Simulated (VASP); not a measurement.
**Mg16O15 (a cell with a defect): single point with PBE**

The system is Mg16O15 (a cell with a defect).

```
Mg O
1.0
    -4.25438    4.25438    4.25438
     4.25438   -4.25438    4.25438
     4.25438    4.25438   -4.25438
Mg O
16 15
Direct
  0.00566 0.00994 0.00972
  0.99957 0.25017 0.74967
  0.00775 0.49566 0.49544
  0.99956 0.74987 0.24993
  0.25268 0.99863 0.75497
  0.24612 0.23049 0.51390
  0.24612 0.51412 0.23030
  0.25268 0.75519 0.99842
  0.50483 0.00247 0.50256
  0.49076 0.25326 0.25302
  0.50482 0.50278 0.00225
  0.48898 0.73625 0.73601
  0.74604 0.00099 0.24499
  0.74601 0.24521 0.00074
  0.76125 0.50324 0.75819
  0.76133 0.75848 0.50303
  0.99808 0.99740 0.50150
  0.38234 0.44465 0.44440
  0.99810 0.50175 0.99716
  0.99852 0.74968 0.74944
  0.25033 0.99183 0.24911
  0.25035 0.24937 0.99163
  0.25006 0.50189 0.76108
  0.25008 0.76131 0.50165
  0.49462 0.99771 0.99747
  0.50718 0.25282 0.75507
  0.50717 0.75527 0.25261
  0.74830 0.99409 0.74530
  0.74808 0.25472 0.50291
  0.74807 0.50316 0.25450
  0.74830 0.74555 0.99386
```

| Item | Value |
| --- | --- |
| Program | VASP 6.6.1 |
| Task | single point |
| Functional | PBE |
| Potentials or basis | VASP PAW PBE potentials, release 64 (Mg, O) |
| Cutoff | 520 eV |
| k mesh | 1 × 1 × 1, shifted |
| Occupations | fermi-dirac, width 0.01 eV |
| Spin | no spin polarisation |
| Dipole correction | no |
| Further INCAR settings | LREAL = Auto; ALGO = Normal; EDIFF = 1e-06; NBANDS = 82 |

| Property | Result |
| --- | --- |
| Pressure | 2.4 GPa |
| Largest force | 3.819 eV/Å |
| Band gap on the k mesh | 2.69 eV |

Forces on the atoms (eV/Å):
```
Mg  -0.079 -0.180 -0.180
Mg   0.004 -0.026 -0.036
Mg   0.141 -0.216 -0.217
Mg   0.003 -0.037 -0.025
Mg  -0.005 -0.103  0.009
Mg   0.042 -0.535  0.181
Mg   0.041  0.175 -0.533
Mg  -0.006  0.009 -0.101
Mg   0.001 -0.081 -0.071
Mg  -0.048 -0.092 -0.092
Mg   0.003 -0.072 -0.080
Mg   0.138 -0.045 -0.047
Mg   0.004 -0.056  0.125
Mg   0.003  0.128 -0.054
Mg   0.010  0.054 -0.216
Mg   0.009 -0.218  0.050
O   -0.004  0.014  0.003
O   -0.162  2.702  2.693
O   -0.005  0.002  0.012
O   -0.003 -0.218 -0.221
O    0.068 -0.132 -0.045
O    0.063 -0.047 -0.133
O   -0.115 -0.179 -0.013
O   -0.112 -0.015 -0.180
O   -0.002 -0.113 -0.114
O   -0.007 -0.118 -0.056
O   -0.008 -0.058 -0.113
O   -0.187 -0.135 -0.138
O    0.200 -0.141 -0.131
O    0.199 -0.129 -0.142
O   -0.188 -0.138 -0.136
```

Stress tensor (GPa, compression positive):
```
 0.93  0.04  0.04
 0.04  3.13 -1.18
 0.04 -1.18  3.13
```

Levels at points of the mesh, in eV from the valence-band top:
```csv
k point,band 57,band 58,band 59,band 60,band 61,band 62,band 63,band 64,band 65,band 66
"(0.25, 0.25, 0.25)",-3.31,-3.26,-3.19,-2.99,0.00,2.69,3.21,3.52,4.37,4.53
```

Run time: 120 s on 1 thread of Intel(R) Xeon(R) Processor (Emerald Rapids) (shared host), peak memory 0.4 GiB.

Caveat: the k points lie up to 1.04 Å⁻¹ apart.
